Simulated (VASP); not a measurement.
# K2ZrS3 (Cm) in VASP: single point with PBEsol

Aim: the single point of K2ZrS3 with PBEsol.

All numbers are computed with VASP 6.6.1; they aren't measurements. Logs are shortened: lines on timing, memory, paths and dates and some standing lists are left out, and cuts for length are marked.

## 1. The cell of the first run

Symmetry: Cm, No. 8, monoclinic system. Conventional cell: a = 13.759 Å, b = 4.034 Å, c = 7.496 Å, α = 90.00°, β = 120.50°, γ = 90.00°. Within 4.1 Å of K (site symmetry m) lie 7 S at 3.08 to 4.01 Å and 3 K at 4.02 to 4.03 Å and 1 Zr at 4.08 Å. Within 4.0 Å of K (site symmetry m) lie 5 S at 3.06 to 3.43 Å. Zr (site symmetry m) has 4 S at 2.32 to 2.51 Å within 3.1 Å. Within 3.1 Å of S (site symmetry m) lie 1 Zr at 2.33 Å and 4 K at 3.06 to 3.08 Å. Within 3.3 Å of S (site symmetry m) lie 2 Zr at 2.51 Å. Within 3.1 Å of S (site symmetry m) lie 1 Zr at 2.32 Å.

## 2. Single point, PBEsol

File INCAR:

```
SYSTEM = K2ZrS3
ALGO = Normal
EDIFF = 1E-6
ENCUT = 500
GGA = PS
GGA_COMPAT = .FALSE.
ISIF = 2
ISMEAR = -1
LASPH = .TRUE.
LCHARG = .TRUE.
LELF = .TRUE.
LREAL = .FALSE.
LVHAR = .TRUE.
LWAVE = .FALSE.
NBANDS = 33
NELM = 120
PREC = Accurate
SIGMA = 0.03
```

File KPOINTS:

```
k-points
0
G
  6 6 4
  0 0 0
```

File POSCAR:

```
K2ZrS3
1.0
    6.7354399686     -2.0171208485      1.3992637007
    6.7354399686      2.0171208485      1.3992637007
   -5.0391098747      0.0000000000      5.5495756746
K Zr S
2 1 3
Direct
    0.5229068276      0.5229068276      0.8396638745
    0.3646898583      0.3646898583      0.1668427318
    0.1785437784      0.1785437784      0.5364336006
    1.0028042836      1.0028042836      0.5120361500
    0.7841970990      0.7841970990      0.7438391625
    0.1468581631      0.1468581631      0.2011844807
```

Potentials or basis: VASP PAW PBE potentials, release 64 (K_sv, Zr_sv, S).

The run is started by

```console
$ cat potpaw_PBE.64/K_sv/POTCAR potpaw_PBE.64/Zr_sv/POTCAR potpaw_PBE.64/S/POTCAR > POTCAR
$ mpirun -np 1 vasp_std > vasp.out
```

OUTCAR:

```text
SYSTEM = K2ZrS3
   EDIFF = 1E-6
   ENCUT = 500
   GGA = PS
   ISIF = 2
   ISMEAR = -1
   LASPH = .TRUE.
   LREAL = .FALSE.
   NELM = 120
   PREC = Accurate

 ion  position               nearest neighbor table
   1  0.523  0.523  0.840-   4 3.08   4 3.08   6 3.10   6 3.10
   2  0.365  0.365  0.167-   4 3.06   4 3.06   6 3.14
   3  0.179  0.179  0.536-   6 2.32   4 2.33   5 2.51   5 2.51
   4  0.003  0.003  0.512-   3 2.33   2 3.06   2 3.06   1 3.08   1 3.08
   5  0.784  0.784  0.744-   3 2.51   3 2.51
   6  0.147  0.147  0.201-   3 2.32   1 3.10   1 3.10   2 3.14

  LATTYP: Found a base centered monoclinic cell.
 ALAT       =    13.7585014409
 B/A-ratio  =     0.2932181033
 C/A-ratio  =     0.5448287286
 COS(beta)  =    -0.5075974528

  Lattice vectors:

 A1 = (   6.7354399686,  -2.0171208485,   1.3992637007)
 A2 = (   6.7354399686,   2.0171208485,   1.3992637007)
 A3 = (  -5.0391098747,   0.0000000000,   5.5495756746)

Analysis of symmetry for initial positions (statically):
=====================================================================
 Subroutine PRICEL returns:
 Original cell was already a primitive cell.

 Routine SETGRP: Setting up the symmetry group for a
 base centered monoclinic supercell.

 Subroutine GETGRP returns: Found  2 space group operations
 (whereof  2 operations were pure point group operations)
 out of a pool of  4 trial point group operations.

The static configuration has the point symmetry C_1h.

Analysis of symmetry for dynamics (positions and initial velocities):
=====================================================================
 Subroutine PRICEL returns:
 Original cell was already a primitive cell.

 Routine SETGRP: Setting up the symmetry group for a
 base centered monoclinic supercell.

 Subroutine GETGRP returns: Found  2 space group operations
 (whereof  2 operations were pure point group operations)
 out of a pool of  4 trial point group operations.

The dynamic configuration has the point symmetry C_1h.

 Subroutine INISYM returns: Found  2 space group operations
 (whereof  2 operations are pure point group operations),
 and found     1 'primitive' translations

----------------------------------------------------------------------------------------

                                     Primitive cell

  volume of cell :     179.2409
[... 97 lines left out ...]
   EDIFF  = 0.1E-05   stopping-criterion for ELM
   LREAL  =      F    real-space projection
   EDIFFG = 0.1E-04   stopping-criterion for IOM
   NSW    =      0    number of steps for IOM
   IBRION =     -1    ionic relax: 0-MD 1-quasi-New 2-CG
   NFREE  =      0    steps in history (QN), initial steepest desc. (CG)
   ISIF   =      2    stress and relaxation
   ISYM   =      2    0-nonsym 1-usesym 2-fastsym
   POTIM  = 0.5000    time-step for ionic-motion
   TEBEG  =    0.0;   TEEND  =   0.0 temperature during run
   PSTRESS=    0.0 pullay stress
   NELECT =      48.0000    total number of electrons
   NUPDOWN=      -1.0000    fix difference up-down
   EMIN   =  10.00;   EMAX   =-10.00  energy-range for DOS
   EFERMI =   0.00;   METHOD = LEGACY
   ISMEAR =    -1;   SIGMA  =   0.03  broadening in eV -4-tet -1-fermi 0-gaus
   EFERMI_NEDOS =   21; number of points for ismear=-14 and -15
   IALGO  =     38    algorithm
   IMIX   =      4    mixing-type and parameters
     AMIX     =   0.40;   BMIX     =  1.00
     AMIX_MAG =   1.60;   BMIX_MAG =  1.00
  volume/ion in A,a.u.               =      29.87       201.60
  Fermi-wavevector in a.u.,A,eV,Ry     =   1.055220  1.994076 15.149933  1.113489
  Thomas-Fermi vector in A             =   2.190410
   LORBIT       =      0    0 simple, 1 ext, 2 COOP (PROOUT), +10 PAW based schemes
   GGA     = PS    functional components
   LHFCALC =     F    Hartree Fock is set to
   AEXX    =    0.0000 exact exchange contribution
   IVDW    =     0    specifies the selected vdW correction
   LEPSILON=     F    determine dielectric tensor
   LRPA    =     F    only Hartree local field effects (RPA)
 non-spin polarized calculation
  energy-cutoff  :      500.00
  volume of cell :      179.24
 maximum number of plane-waves:      4574
 NGX is ok and might be reduce to    54
   NGX = 27   NGY = 27   NGZ = 27

 number of electron      47.9999999 magnetization

 Free energy of the ion-electron system (eV)
  ---------------------------------------------------
  ext. energy  EPLUGINS =         0.00000000
  ---------------------------------------------------
  free energy    TOTEN  =       -32.60177151 eV

  energy without entropy =      -32.60177151  energy(sigma->0) =      -32.60177151

 E-fermi :   1.7340     XC(G=0):  -8.2215

 val. band max:        1.0459904291   @ k =   0.0000   0.0000   0.0000
 cond. band min:       3.3061803062   @ k =  -0.1667   0.1667   0.0000
 fundamental gap:      2.2601898771
 Fermi energy:         1.7340282956

 k-point     1 :       0.0000    0.0000    0.0000
  band No.  band energies     occupation
      1     -47.0108      2.00000
      2     -27.9153      2.00000
      3     -27.6421      2.00000
      4     -25.1894      2.00000
      5     -25.1300      2.00000
      6     -25.1107      2.00000
[... 853 lines left out ...]
     32       7.5286      0.00000
     33       8.0227      0.00000

 [... further k-points ...]

------------------------ aborting loop because EDIFF is reached ----------------------------------------

  FORCE on cell =-STRESS in cart. coord.  units (eV):
  Direction    XX          YY          ZZ          XY          YZ          ZX
  --------------------------------------------------------------------------------------
  -------------------------------------------------------------------------------------
  Total        0.0675791      0.0729662      0.0847099      0.0000000      0.0000000      0.0034299
  in kB        0.6040680      0.6522214      0.7571947      0.0000000      0.0000000      0.0306590
  external PRESSURE =       0.6711614 kB  Pullay stress =       0.0000000 kB

 VOLUME and BASIS-vectors are now :
 -----------------------------------------------------------------------------
  energy-cutoff  :      500.00
  volume of cell :      179.24
      direct lattice vectors                 reciprocal lattice vectors
     6.735439969 -2.017120848  1.399263701     0.062453196 -0.247878059  0.056708573
     6.735439969  2.017120848  1.399263701     0.062453196  0.247878059  0.056708573
    -5.039109875  0.000000000  5.549575675    -0.031493756  0.000000000  0.151597087

 POSITION                                       TOTAL-FORCE (eV/Angst)
 -----------------------------------------------------------------------------------
      2.81286      0.00000      6.12315        -0.004494      0.000000      0.000656
      4.07195      0.00000      1.94650         0.003451      0.000000     -0.005443
     -0.29801      0.00000      3.47664         0.001708      0.000000      0.004603
     -2.54243      0.00000      2.84943        -0.007504      0.000000     -0.002888
      6.81554      0.00000      6.32259         0.004219      0.000000      0.008448
      0.96452      0.00000      1.52748         0.002621      0.000000     -0.005376
 -----------------------------------------------------------------------------------
    total drift:                                0.000041     -0.000000     -0.000014

  FREE ENERGIE OF THE ION-ELECTRON SYSTEM (eV)
  ---------------------------------------------------
  free  energy   TOTEN  =       -32.6017715065 eV

  energy  without entropy=      -32.6017715065  energy(sigma->0) =      -32.60177151
```

Wall time 5.2 min (1 thread of AMD EPYC 9R45 (Zen 5), shared host); peak memory 0.51 GiB.

What came out:

* Free energy: -32.6018 eV
* Pressure: 0.1 GPa
* Largest force: 0.009 eV/Å
* Band gap on the k mesh: 2.26 eV, indirect (least direct gap 2.56 eV)

Forces on the atoms (eV/Å):
```
K   -0.004  0.000  0.001
K    0.003  0.000 -0.005
Zr   0.002  0.000  0.005
S   -0.008  0.000 -0.003
S    0.004  0.000  0.008
S    0.003  0.000 -0.005
```

Levels at points of the mesh, in eV from the valence-band top:
```tsv
k point	band 22	band 23	band 24	band 25	band 26	band 27
(0.00, 0.00, 0.00)	-0.75	-0.53	0.00	2.62	3.21	3.30
(0.50, 0.00, 0.00)	-1.24	-0.82	-0.34	2.78	3.00	3.09
(0.50, 0.50, 0.00)	-0.47	-0.36	-0.02	2.74	3.17	3.29
(0.00, 0.00, 0.50)	-0.47	-0.38	-0.05	2.86	3.23	3.35
(0.50, 0.00, 0.50)	-1.13	-0.83	-0.43	2.91	3.01	3.17
(0.50, 0.50, 0.50)	-0.45	-0.28	-0.08	2.48	3.31	3.51
```

Caveat: the PAW data sets were made with another functional, which shifts forces and pressure a little. A k mesh can miss the band edges.
